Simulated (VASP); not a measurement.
KLiCl2:

```
Li K Cl
1.0
     1.90596    1.10041    6.81797
    -1.90596    1.10041    6.81797
     0.00000   -2.20081    6.81797
Li K Cl
1 1 2
Direct
  0.00000 0.00000 0.00000
  0.50000 0.50000 0.50000
  0.26601 0.26601 0.26601
  0.73399 0.73399 0.73399
```

This cell differs from its parent crystal: biaxial xy strain -4.2%.

Base run:

| Item | Value |
| --- | --- |
| Program | VASP 6.6.1 |
| Functional | r2SCAN |
| Potentials or basis | VASP PAW PBE potentials, release 64 (Li_sv, K_sv, Cl) |
| Cutoff | 830 eV |
| k mesh | 8 × 8 × 8 |
| Occupations | gaussian, width 0.01 eV |
| Spin | no spin polarisation |

Its results: band gap on the k mesh 6.16 eV; pressure 2.2 GPa; largest force 0.035 eV/Å.

Q: The run is repeated on the same cell with these changes: functional from r2SCAN to PBE; cutoff from 830 eV to 750 eV; occupations from gaussian, width 0.01 eV to fermi-dirac, width 0.02 eV. What comes out?

A: Band gap on the k mesh 5.48 eV; pressure 3.2 GPa; largest force 0.045 eV/Å.

Caveats: the PAW data sets were made with another functional, which shifts forces and pressure a little (at least some runs); the cell stands under pressure (at least some runs).

A k mesh can miss the band edges.

Wall time of the runs with 4 atoms in the input: PBE single point, 19 min; r2SCAN single point, 1.9 h. They ran on one MPI rank of virtual AMD Turin. Launch command: `mpirun -np 1 vasp_std > vasp.out`. This isn't a like-for-like benchmark. The hosts were shared, so the times are rough.
